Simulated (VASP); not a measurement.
Input of a VASP 6.6.1 run:

Contents of INCAR:

```
ALGO = Normal
EDIFF = 1E-6
ENCUT = 520
GGA = PE
ISIF = 2
ISMEAR = -1
LASPH = T
LCHARG = T
LELF = T
LREAL = F
LVHAR = T
LWAVE = F
NBANDS = 10
NELM = 60
PREC = Accurate
SIGMA = 0.1
```

The input KPOINTS:

```
k-points
0
Gamma
  16 16 16
```

File POSCAR:

```
Fe
1.0
   -1.3807996972      1.3807996972      1.3807996972
    1.3807996972     -1.3807996972      1.3807996972
    1.3807996972      1.3807996972     -1.3807996972
Fe
1
Direct
    0.0000000000      0.0000000000      0.0000000000
```

Potentials or basis: VASP PAW PBE potentials, release 64 (Fe).

Command:

```console
$ cat potpaw_PBE.64/Fe/POTCAR > POTCAR
$ mpirun -np 1 vasp_std > vasp.out
```

(1) Estimate the band gap on the k mesh.

(2) What does it give for the pressure?

Answers

(1) zero (band 4 reaches 7.73 eV, above the bottom of band 5 at 5.70 eV).

(2) -0.4 GPa.

Caveat: the run has no spin polarisation.

The PBE single point behind this needed 8.2 s of wall time on one MPI rank of Intel Xeon Platinum 8488C (Sapphire Rapids). The host was shared with other jobs.
